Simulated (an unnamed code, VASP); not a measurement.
Two plane-wave programs on ZrF2

File INCAR:

```
PREC = Accurate
ENCUT = 600
EDIFF = 1E-7
ISMEAR = 0
SIGMA = 0.1
LREAL = False
LASPH = True
NELM = 80
ALGO = Normal
ISIF = 3
LWAVE = False
LCHARG = False
GGA = PE
IBRION = 2
NSW = 90
EDIFFG = -0.04
```

File KPOINTS:

```
Automatic mesh
0
Gamma
  6 6 4
```

Contents of POSCAR:

```
ZrF2
1.0
    2.5703634000      0.0000000000      0.0000000000
    0.0000000000      2.5703634000      0.0000000000
    0.0000000000      0.0000000000      5.1407268000
Zr F
1 2
Direct
    0.0000000000      0.0000000000      0.0000000000
    0.5000000000      0.5000000000      0.2500000000
    0.5000000000      0.5000000000      0.7500000000
```

Input for the unnamed code:

```yaml
crystal:
  lattice:
    - [2.5703634, 0.0, 0.0]
    - [0.0, 2.5703634, 0.0]
    - [0.0, 0.0, 5.1407268]
  atoms:
    - { symbol: Zr, position: [0.0, 0.0, 0.0] }
    - { symbol: F, position: [0.5, 0.5, 0.25] }
    - { symbol: F, position: [0.5, 0.5, 0.75] }
basis:
  ecutwfc: 420
kpoints:
  mp_grid: { grid: [6, 6, 4] }
hamiltonian:
  xc: pbe
scf:
  occupations: { method: gaussian, width: 0.1 }
  lower_state_search: "off"
output:
  forces: true
  stress: true
  eigenvalues: true
relax:
  adjacent_minimum: "off"
  f_tol: 0.04
  max_steps: 70
  cell: { stress_tol: 0.4 }
```

Change from the starting cell: ordered vacancies on the cation sites of caesium chloride (P4/mmm, No. 123).

Alike in both runs: task relaxation of cell and atoms; functional PBE; k mesh 6 × 6 × 4; occupations gaussian, width 0.1 eV; no spin polarisation.

|  | VASP | unnamed code |
| --- | --- | --- |
| version | VASP 6.6.1 | unnamed code |
| potentials or method | VASP PAW PBE potentials, release 64 (Zr_sv, F), cutoff 600 eV | scalar-relativistic, plane waves, PAW |
| valence electrons in the cell | 26 | 26 |

```tsv
	VASP	unnamed code	unnamed code less VASP
gap on the k mesh at the Fermi level, each at its own relaxed structure (eV)	none	none	-
relaxed volume (Å³/atom)	15.28	15.64	+0.361
relaxed length of the cell vector where the two differ most in proportion (Å)	5.648	5.761	+0.1127
```

A gap of «none» marks a metal or a gap that the smearing closes.

The k mesh is coarse, so the values compare programs but aren't converged. Noted on VASP's run: the volume moved by over 15 %.

Time and hardware:

- unnamed code: 19 s of wall time on 1 thread of an Arm Neoverse V1, started by `dft run input.yaml --threads 1 --pin off --max-ram 2048MiB --backend cpu --events-out ev --progress --plain --runs-dir out`.

Each time is that of a single run on a shared host, so it is rough. The unnamed code's time covers its whole relaxation, of 12 steps. The unnamed code was a development build.
